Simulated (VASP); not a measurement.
Input of a VASP 6.6.1 run:

The input INCAR:

```
PREC     = Accurate       # precision mode
ENCUT    = 400            # plane-wave cutoff, eV
EDIFF    = 1E-6           # SCF threshold, eV
ISMEAR   = -1             # smearing method
SIGMA    = 0.01           # smearing width, eV
LREAL    = False          # projectors in reciprocal space
LASPH    = True           # aspherical terms in the spheres
NELM     = 200            # most SCF steps
ALGO     = Normal         # electronic algorithm
ISIF     = 2              # what is computed and relaxed
LWAVE    = False          # write WAVECAR
LCHARG   = True           # write CHGCAR
ISPIN    = 2              # spin polarisation
MAGMOM   = 3 3 3          # initial moments
LORBIT   = 11             # projections on sites
LMAXMIX  = 4              # l up to which the mixer works
LDIPOL   = True         
IDIPOL   = 3            
DIPOL    = 0.5 0.5 0.500
GGA      = PE             # functional
IVDW     = 12             # dispersion correction
LELF     = True           # ELF
LVHAR    = True         
LVACPOTAV= True         
NBANDS   = 24             # bands
GGA_COMPAT= False        
NELMDL   = -8
```

The input KPOINTS:

```
Automatic mesh
0
Gamma
  12 12 1
```

Contents of POSCAR:

```
Te2Mo
1.0
    3.4444289654      0.0000000000      0.0000000000
   -1.7222144827      2.9829629856      0.0000000000
    0.0000000000      0.0000000000     32.0000000000
Mo Te
1 2
Direct
    0.0000000000      0.0000000000      0.5000000000
    0.3333333333      0.6666666667      0.5586766670
    0.6666666667      0.3333333333      0.4413233330
```

Potentials or basis: VASP PAW PBE potentials, release 64 (Mo_sv, Te).

Launch:

```console
$ cat potpaw_PBE.64/Mo_sv/POTCAR potpaw_PBE.64/Te/POTCAR > POTCAR
$ mpirun -np 1 vasp_std > vasp.out
```

**Question.** What does it give for the dispersion energy per atom?

**Answer.** -0.409 eV.

**Question.** Predict the band gap on the k mesh.

**Answer.** Zero (filled and empty bands overlap).

**Question.** What does it give for the largest force?

**Answer.** 0.013 eV/Å.

**Question.** What does it give for the net moment?

**Answer.** 0.00 μB per cell.

Forces on the atoms (eV/Å):
```
Mo   0.000  0.000  0.000
Te   0.000  0.000  0.013
Te   0.000  0.000 -0.013
```

Caveat: spin-orbit coupling is left out, which moves the levels of the heavy elements.

The PBE+D3(BJ) single point behind this (3 atoms in its input) took 7.5 min of wall time on one MPI rank of virtual AMD Turin. The host was shared with other jobs.
